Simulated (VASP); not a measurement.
GaSb:

```
CELL_PARAMETERS angstrom
0.00000 3.05900 3.05900
3.05900 0.00000 3.05900
3.05900 3.05900 0.00000
ATOMIC_POSITIONS crystal
Ga 0.00000 0.00000 0.00000
Sb 0.25000 0.25000 0.25000
```

Base run:

```yaml
Program: VASP 6.6.1
Functional: PBE
Potentials_or_basis: VASP PAW PBE potentials, release 64 (Ga_d, Sb)
Cutoff: 500 eV
k_mesh: 16 × 16 × 16
Occupations: gaussian, width 0.1 eV
Spin: no spin polarisation
```

Its results: band gap on the k mesh 0.04 eV; pressure 2.4 GPa.

The run is repeated on the same cell with these changes: k mesh from 16 × 16 × 16 to 4 × 4 × 4. What comes out?

Band gap on the k mesh 0.03 eV; pressure 3.0 GPa.

Caveats: some runs use coarse meshes; semilocal functionals underestimate gaps, and a narrow one can read as zero; spin-orbit coupling is left out, which moves the levels of the heavy elements; the smearing spreads over this small gap (at least some runs).

A k mesh can miss the band edges.

Time and hardware: of two timed runs behind this (PBE single point; inputs of 2 atoms), the shorter took 8.1 s of wall time and the longer 28 s, on one MPI rank of Intel Xeon 8481C. Launch command: `mpirun -np 1 vasp_std > vasp.out`. The hosts were shared, so the times are rough.
